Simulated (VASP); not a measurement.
# La (P6_3/mmc) in VASP: further runs

Runs on La. Level: PBEsol. Tasks: relaxation of cell and atoms.

All numbers are computed with VASP 6.6.1; they aren't measurements. Logs are shortened: lines on timing, memory, paths and dates and some standing lists are left out, and cuts for length are marked.

**1. The cell of the first run**

Symmetry: P6_3/mmc, No. 194, hexagonal system. The conventional cell has a = 3.184 Å, b = 3.184 Å, c = 5.357 Å, α = 90.00°, β = 90.00°, γ = 120.00°. Within 4.2 Å of La (site symmetry -6m2) lie 12 La at 3.18 to 3.25 Å.

**2. Relaxation of cell and atoms, PBEsol, target pressure 17 GPa, at which the enthalpy is minimised**

File INCAR:

```
  PREC = Accurate
  ENCUT = 600
  EDIFF = 1E-6
  ISMEAR = -1
  SIGMA = 0.08
  LREAL = F
  LASPH = T
  NELM = 60
  ALGO = Normal
  ISIF = 3
  LWAVE = F
  LCHARG = F
  GGA = PS
  IBRION = 2
  NSW = 32
  EDIFFG = -0.005
  PSTRESS = 170.0
```

File KPOINTS:

```
Automatic mesh
0
Gamma
  14 14 8
```

File POSCAR:

```
La
1.0
    3.1835402898      0.0000000000      0.0000000000
   -1.5917701449      2.7570267650      0.0000000000
    0.0000000000      0.0000000000      5.3574219627
La
2
Direct
    0.3333333333      0.6666666667      0.2500000000
    0.6666666667      0.3333333333      0.7500000000
```

Potentials or basis: VASP PAW PBE potentials, release 64 (La).

Started as:

```sh
cat potpaw_PBE.64/La/POTCAR > POTCAR
mpirun -np 1 vasp_std > vasp.out
```

OUTCAR:

```text
PREC = Accurate
   ENCUT = 600
   EDIFF = 1E-6
   ISMEAR = -1
   LREAL = F
   LASPH = T
   NELM = 60
   ISIF = 3
   GGA = PS
   IBRION = 2
   NSW = 32
   EDIFFG = -0.005
   PSTRESS = 170.0

 ion  position               nearest neighbor table
   1  0.333  0.667  0.250-   2 3.25   2 3.25   2 3.25   2 3.25   2 3.25   2 3.25
   2  0.667  0.333  0.750-   1 3.25   1 3.25   1 3.25   1 3.25   1 3.25   1 3.25

  LATTYP: Found a hexagonal cell.
 ALAT       =     3.1835402898
 C/A-ratio  =     1.6828503725

  Lattice vectors:

 A1 = (   3.1835402898,   0.0000000000,   0.0000000000)
 A2 = (  -1.5917701449,   2.7570267650,   0.0000000000)
 A3 = (   0.0000000000,   0.0000000000,   5.3574219627)

Analysis of symmetry for initial positions (statically):
=====================================================================
 Subroutine PRICEL returns:
 Original cell was already a primitive cell.

 Routine SETGRP: Setting up the symmetry group for a
 hexagonal supercell.

 Subroutine GETGRP returns: Found 24 space group operations
 (whereof 12 operations were pure point group operations)
 out of a pool of 24 trial point group operations.

The static configuration has the point symmetry D_3d.
 The point group associated with its full space group is D_6h.

Analysis of symmetry for dynamics (positions and initial velocities):
=====================================================================
 Subroutine PRICEL returns:
 Original cell was already a primitive cell.

 Routine SETGRP: Setting up the symmetry group for a
 hexagonal supercell.

 Subroutine GETGRP returns: Found 24 space group operations
 (whereof 12 operations were pure point group operations)
 out of a pool of 24 trial point group operations.

The dynamic configuration has the point symmetry D_3d.
 The point group associated with its full space group is D_6h.

 Subroutine INISYM returns: Found 24 space group operations
 (whereof 12 operations are pure point group operations),
 and found     1 'primitive' translations

----------------------------------------------------------------------------------------

                                     Primitive cell

  volume of cell :      47.0227

  direct lattice vectors                    reciprocal lattice vectors
     3.183540290  0.000000000  0.000000000     0.314115704  0.181354786  0.000000000
    -1.591770145  2.757026765  0.000000000     0.000000000  0.362709573  0.000000000
     0.000000000  0.000000000  5.357421963     0.000000000  0.000000000  0.186656942

  length of vectors
[... 104 lines left out ...]
  Fermi-wavevector in a.u.,A,eV,Ry     =   1.270906  2.401664 21.976148  1.615201
  Thomas-Fermi vector in A             =   2.403868
   LORBIT       =      0    0 simple, 1 ext, 2 COOP (PROOUT), +10 PAW based schemes
   GGA     = PS    functional components
   LHFCALC =     F    Hartree Fock is set to
   AEXX    =    0.0000 exact exchange contribution
   IVDW    =     0    specifies the selected vdW correction
   LEPSILON=     F    determine dielectric tensor
   LRPA    =     F    only Hartree local field effects (RPA)
 conjugate gradient relaxation of ions
 non-spin polarized calculation
  energy-cutoff  :      600.00
  volume of cell :       47.02
 maximum number of plane-waves:      1593
 NGX is ok and might be reduce to    28

--------------------------------------- Ionic step        1  -------------------------------------------

 number of electron      22.0000001 magnetization

 Free energy of the ion-electron system (eV)
  ---------------------------------------------------
  ext. energy  EPLUGINS =         0.00000000
  ---------------------------------------------------
  free energy    TOTEN  =        -9.76332602 eV

  energy without entropy =       -9.71659936  energy(sigma->0) =       -9.73996269

------------------------ aborting loop because EDIFF is reached ----------------------------------------

  FORCE on cell =-STRESS in cart. coord.  units (eV):
  Direction    XX          YY          ZZ          XY          YZ          ZX
  --------------------------------------------------------------------------------------
  -------------------------------------------------------------------------------------
  Total        5.0807965      5.0807965      5.0950284     -0.0000000      0.0000000     -0.0000000
  in kB      173.1151993    173.1151993    173.6001139     -0.0000000      0.0000000     -0.0000000
  external PRESSURE =       3.2768375 kB  Pullay stress =     170.0000000 kB
[... 63 lines left out ...]
--------------------------------------- Ionic step        3  -------------------------------------------

 number of electron      22.0000000 magnetization

 Free energy of the ion-electron system (eV)
  ---------------------------------------------------
  ext. energy  EPLUGINS =         0.00000000
  ---------------------------------------------------
  free energy    TOTEN  =        -9.78446450 eV

  energy without entropy =       -9.73763044  energy(sigma->0) =       -9.76104747

 E-fermi :  13.0420     XC(G=0): -11.6996

 val. band max:       13.0308902955   @ k =   0.2857   0.2143   0.5000
 cond. band min:      13.0430792271   @ k =   0.3571   0.2143   0.1250
 fundamental gap:      0.0121889316
 Fermi energy:        13.0419845110

 k-point     1 :       0.0000    0.0000    0.0000
  band No.  band energies     occupation
      1     -19.8940      2.00000
      2     -18.9887      2.00000
      3      -5.3795      2.00000
      4      -1.3816      2.00000
      5      -1.3816      2.00000
      6      -1.0939      2.00000
      7      -0.8814      2.00000
      8      -0.8814      2.00000
      9      10.9414      2.00000
     10      11.0622      2.00000
     11      13.7667      0.00023
     12      14.6239      0.00000
     13      14.6239      0.00000
     14      14.8311      0.00000
[... 401 lines left out ...]
      2     -18.5718      2.00000
      3      -4.5646      2.00000
      4      -3.9517      2.00000
      5      -3.8574      2.00000
      6      -3.1113      2.00000
      7      -2.9501      2.00000
      8      -2.5966      2.00000
      9      10.2006      2.00000
     10      13.6686      0.00079
     11      13.9816      0.00002
     12      14.3604      0.00000
     13      14.4086      0.00000
     14      15.0554      0.00000
     15      15.3215      0.00000

 [... further k-points ...]

------------------------ aborting loop because EDIFF is reached ----------------------------------------

  FORCE on cell =-STRESS in cart. coord.  units (eV):
  Direction    XX          YY          ZZ          XY          YZ          ZX
  --------------------------------------------------------------------------------------
  -------------------------------------------------------------------------------------
  Total        5.0099721      5.0099721      5.0150122      0.0000000      0.0000000      0.0000000
  in kB      169.9887577    169.9887577    170.1597672      0.0000000      0.0000000      0.0000000
  external PRESSURE =       0.0457609 kB  Pullay stress =     170.0000000 kB
[... 21 lines left out ...]
  energy  without entropy=       -9.7376304431  energy(sigma->0) =       -9.76104747

  enthalpy is  TOTEN    =        -4.7741610336 eV   P V=        5.0103034642

 reached required accuracy - stopping structural energy minimisation
```

Run time: 7 min. Hardware: 1 thread of Intel Xeon Platinum 8375C at 2.90GHz (Ice Lake), shared host; peak memory 0.27 GiB.

What came out:

| Item | Value |
| --- | --- |
| Free energy | -9.7845 eV |
| Relaxed volume | 23.61 Å³/atom |
| Relaxed cell | a = 3.188 Å, b = 3.188 Å, c = 5.366 Å, α = 90.00°, β = 90.00°, γ = 120.00° |
| Space group after relaxing (to 0.1 Å) | P6_3/mmc (No. 194) |
| Energy change on relaxing (the run minimises the enthalpy) | -10.6 meV/atom |
| Ionic steps | 3 |
| Pressure after relaxing | 17.0 GPa |
| Band gap on the k mesh | zero (bands 11 and 12 overlap by 2.60 eV) |

The path:
```tsv
step	energy change (eV)	largest force (eV/Å)	pressure (GPa)	volume (Å³)
1	0.0000	0.0000	17.33	47.02
2	-0.0349	0.0000	16.78	47.35
3	-0.0211	0.0000	17.00	47.22
```

Final structure:
```yaml
crystal:
  lattice:
    - [3.18777, 0.00000, 0.00000]
    - [-1.59388, 2.76069, 0.00000]
    - [0.00000, 0.00000, 5.36564]
  atoms:
    - { symbol: La, position: [0.33333, 0.66667, 0.25000] }
    - { symbol: La, position: [0.66667, 0.33333, 0.75000] }
```

Caveat: the cell is relaxed towards a set pressure, so the run minimises the enthalpy, not the energy; the PAW data sets were made with another functional, which shifts forces and pressure a little; spin-orbit coupling is left out, which moves the levels of the heavy elements.

**3. Relaxation of cell and atoms, PBEsol, target pressure 17 GPa, at which the enthalpy is minimised**

This run uses another cell than the first one, of 24.08 Å³/atom.

File INCAR:

```
ALGO = Normal ; EDIFF = 1E-6
EDIFFG = -0.005 ; ENCUT = 600
GGA = PS ; IBRION = 2
ISIF = 3 ; ISMEAR = -1
LASPH = True ; LCHARG = False
LREAL = False ; LWAVE = False
NELM = 100 ; NSW = 60
PREC = Accurate ; PSTRESS = 170.0
SIGMA = 0.08
```

File KPOINTS:

```
k-points
0
Gamma
  14 14 8
```

File POSCAR:

```
La
1.0
    3.2498856700      0.0000000000      0.0000000000
   -1.6249428350      2.8144835496      0.0000000000
    0.0000000000      0.0000000000      5.2648147854
La
2
Direct
    0.3333333333      0.6666666667      0.2500000000
    0.6666666667      0.3333333333      0.7500000000
```

Potentials or basis: VASP PAW PBE potentials, release 64 (La).

Started as:

```sh
cat potpaw_PBE.64/La/POTCAR > POTCAR
mpirun -np 1 vasp_std > vasp.out
```

It took 16 min on 1 thread of Intel Xeon Platinum 8375C at 2.90GHz (Ice Lake), shared host; peak memory 0.28 GiB.

The run converged. Its results:

```yaml
Free_energy: -9.7840 eV
Relaxed_volume: 23.61 Å³/atom
Relaxed_cell: a = 3.187 Å, b = 3.187 Å, c = 5.366 Å, α = 90.00°, β = 90.00°, γ = 120.00°
Space_group_after_relaxing_to_0.1_Å: P6_3/mmc (No. 194)
Energy_change_on_relaxing_the_run_minimises_the_enthalpy: +38.7 meV/atom
Ionic_steps: 9
Pressure_after_relaxing: 17.0 GPa
Band_gap_on_the_k_mesh: zero (bands 11 and 12 overlap by 2.60 eV)
```

The path:
```
step  energy change (eV)  largest force (eV/Å)  pressure (GPa)  volume (Å³)
   1              0.0000                0.0000           15.62        48.16
   2              0.1326                0.0000           17.87        46.71
   3              0.1238                0.0000           17.71        46.79
   4              0.0634                0.0000           16.77        47.35
   5              0.0784                0.0000           17.03        47.21
   6              0.0775                0.0000           17.03        47.21
   7              0.0704                0.0000           16.88        47.28
   8              0.0767                0.0000           16.99        47.22
   9              0.0774                0.0000           17.01        47.22
```

Final structure:
```xyz
2
Lattice="3.1874 0.0000 0.0000 -1.5937 2.7604 0.0000 0.0000 0.0000 5.3663" Properties=species:S:1:pos:R:3 pbc="T T T"
La    0.0000    1.8403    1.3416
La    1.5937    0.9201    4.0248
```

Levels at points of the mesh, in eV from the Fermi level:
| k point | band 8 | band 9 | band 10 | band 11 | band 12 | band 13 | band 14 | band 15 |
| --- | --- | --- | --- | --- | --- | --- | --- | --- |
| (0.00, 0.00, 0.00) | -13.92 | -2.10 | -1.98 | 0.72 | 1.58 | 1.58 | 1.79 | 1.95 |
| (0.50, 0.00, 0.00) | -14.58 | -3.02 | -2.17 | -1.32 | 1.54 | 1.66 | 2.04 | 2.07 |
| (0.00, 0.00, 0.50) | -14.18 | -1.22 | -1.22 | 1.14 | 1.14 | 1.69 | 1.69 | 1.69 |
| (0.50, 0.00, 0.50) | -15.09 | -2.64 | -2.64 | -1.46 | -1.46 | 2.23 | 2.23 | 2.55 |

Caveat: the cell is relaxed towards a set pressure, so the run minimises the enthalpy, not the energy; the PAW data sets were made with another functional, which shifts forces and pressure a little; spin-orbit coupling is left out, which moves the levels of the heavy elements.
